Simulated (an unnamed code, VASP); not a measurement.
BiS2 in VASP and in the unnamed code

Contents of INCAR:

```
PREC = Accurate ; ENCUT = 500
EDIFF = 1E-7 ; ISMEAR = 0
SIGMA = 0.1 ; LREAL = F
LASPH = T ; NELM = 120
ALGO = Normal ; ISIF = 3
LWAVE = F ; LCHARG = F
GGA = PE ; IBRION = 2
NSW = 90 ; EDIFFG = -0.04
GGA_COMPAT = F ; NELMIN = 4
```

Contents of KPOINTS:

```
Automatic mesh
0
Gamma
  4 4 4
```

File POSCAR:

```
BiS2
1.0
    6.1596017476      0.0000000000      0.0000000000
    0.0000000000      6.1596017476      0.0000000000
    0.0000000000      0.0000000000      4.3869753512
Bi S
2 4
Direct
    0.0000000000      0.0000000000      0.0000000000
    0.5000000000      0.5000000000      0.5000000000
    0.3157753436      0.3157753436      0.0000000000
    0.6842246564      0.6842246564      0.0000000000
    0.1842246564      0.8157753436      0.5000000000
    0.8157753436      0.1842246564      0.5000000000
```

Input for the unnamed code:

```yaml
crystal:
  lattice:
    - [6.1596017476, 0.0, 0.0]
    - [0.0, 6.1596017476, 0.0]
    - [0.0, 0.0, 4.3869753512]
  atoms:
    - { symbol: Bi, position: [0.0, 0.0, 0.0] }
    - { symbol: Bi, position: [0.5, 0.5, 0.5] }
    - { symbol: S, position: [0.3157753436, 0.3157753436, 0.0] }
    - { symbol: S, position: [0.6842246564, 0.6842246564, 0.0] }
    - { symbol: S, position: [0.1842246564, 0.8157753436, 0.5] }
    - { symbol: S, position: [0.8157753436, 0.1842246564, 0.5] }
basis:
  ecutwfc: 420
kpoints:
  mp_grid: { grid: [4, 4, 4] }
hamiltonian:
  xc: pbe
scf:
  occupations: { method: gaussian, width: 0.1 }
  lower_state_search: "off"
output:
  forces: true
  stress: true
  eigenvalues: true
relax:
  adjacent_minimum: "off"
  f_tol: 0.04
  max_steps: 70
  cell: { stress_tol: 0.4 }
```

Alike in both runs: task relaxation of cell and atoms; functional PBE; k mesh 4 × 4 × 4; occupations gaussian, width 0.1 eV; no spin polarisation.

```csv
,VASP,unnamed code
version,VASP 6.6.1,unnamed code
potentials or method,"VASP PAW PBE potentials, release 64 (Bi_d, S), cutoff 500 eV","scalar-relativistic, plane waves, PAW"
valence electrons in the cell,54,54
```

```tsv
	VASP	unnamed code	unnamed code less VASP
gap on the k mesh at the Fermi level, each at its own relaxed structure (eV)	none	none	-
relaxed volume (Å³/atom)	27.87	28.04	+0.165
relaxed cell length with the largest relative difference (Å)	4.422	4.383	-0.0385
```

A gap of «none» marks a metal or a gap that the smearing closes.

Spin-orbit coupling is off throughout.

Time and hardware:

- unnamed code: 23 s of wall time on 1 thread of an Intel Xeon at 2.7 GHz, started by `dft run input.yaml --threads 1 --pin off --max-ram 2560MiB --backend cpu --events-out ev --progress --plain --runs-dir out`.

Each time is that of a single run on a host shared with other jobs, which can slow it. The unnamed code's time covers its whole relaxation, of 4 steps. The unnamed code was a development build.
